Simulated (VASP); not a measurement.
A run of VASP 6.6.1 is set up as follows.

File INCAR:

```
SYSTEM = Ge
ALGO     = Normal         ! electronic algorithm
EDIFF    = 1E-6           ! SCF threshold, eV
ENCUT    = 520            ! plane-wave cutoff, eV
GGA      = PS             ! functional
ISIF     = 2              ! what is computed and relaxed
ISMEAR   = -1             ! smearing method
LASPH    = .TRUE.         ! aspherical terms in the spheres
LCHARG   = .FALSE.        ! write CHGCAR
LREAL    = .FALSE.        ! projectors in reciprocal space
LWAVE    = .FALSE.        ! write WAVECAR
NBANDS   = 21             ! bands
NELM     = 80             ! most SCF steps
PREC     = Accurate       ! precision mode
SIGMA    = 0.08           ! smearing width, eV
```

File KPOINTS:

```
k-points
0
G
  14 14 14
  0 0 0
```

The input POSCAR:

```
Ge
1.0
    0.0000000000      2.3759867356      2.3759867356
    2.3759867356      0.0000000000      2.3759867356
    2.3759867356      2.3759867356      0.0000000000
Ge
2
Direct
   -0.1250000000     -0.1250000000     -0.1250000000
    0.1250000000      0.1250000000      0.1250000000
```

Potentials or basis: VASP PAW PBE potentials, release 64 (Ge_d).

Launch:

```console
$ cat potpaw_PBE.64/Ge_d/POTCAR > POTCAR
$ mpirun -np 1 vasp_std > vasp.out
```

**Question.** Estimate the band gap on the k mesh.

**Answer.** Zero (bands 14 and 15 overlap by 0.72 eV).

**Question.** What does it give for the pressure?

**Answer.** 120.8 GPa.

Caveat: the cell stands under pressure; semilocal functionals underestimate gaps, and a narrow one can read as zero; the PAW data sets were made with another functional, which shifts forces and pressure a little.

Timing: the PBEsol single point behind this (2 atoms in its input) took 23 s of wall time on one MPI rank of Intel Xeon 8481C. The host was shared with other jobs, which can slow a run.
